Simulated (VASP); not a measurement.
Runs of VASP 6.6.1 on AcSe. The structure is that of space group Fm-3m (No. 225), or close to it. The cells are those of the table. 

```csv
level,cell,k mesh,gap on the mesh (eV),pressure (GPa)
PBE,"a = 4.593 Å, angles 60.0°, 2 atoms",6 × 6 × 6,none,-4.4
PBE,"a = 4.600 Å, angles 60.0°, 2 atoms",6 × 6 × 6,none,(b)
PBE,"a = 4.465 Å, angles 60.0°, 2 atoms",6 × 6 × 6,none,0.1
r2SCAN,"a = 4.465 Å, angles 60.0°, 2 atoms",10 × 10 × 10,none,0.0
r2SCAN,"a = 4.437 Å, angles 60.0°, 2 atoms",10 × 10 × 10,none,(a)
```

Alike in all rows: task single point; potentials or basis VASP PAW PBE potentials, release 64 (Ac, Se); no spin polarisation; cutoff (eV) 520; smearing gaussian 0.05 eV.

Problem. Estimate the missing entries.

Solution. (a) 1.4; (b) -4.5.

Caveats: spin-orbit coupling is left out, which moves the levels of the heavy elements; an odd number of electrons without spin polarisation forces a metal; a magnetic or distorted state may lie lower; the cell stands under tension (at least some runs); the PAW data sets were made with another functional, which shifts forces and pressure a little (at least some runs).

A k mesh can miss the band edges, and the runs leave out spin-orbit coupling on Ac, Se.

A gap of «none» marks levels without a gap at the run's occupations.

Wall times with 2 atoms in the input: PBE single point (3 runs), 18 to 39 s each; r2SCAN single point (2 runs), 2.2 to 3.6 min each. They ran on one MPI rank of Intel Xeon Platinum 8259CL (Skylake/Cascade Lake) or Intel Xeon Platinum 8488C (Sapphire Rapids). Launch command: `mpirun -np 1 vasp_std > vasp.out`. The times give a sense of scale, and aren't a controlled comparison. The hosts were shared, so the times are rough.
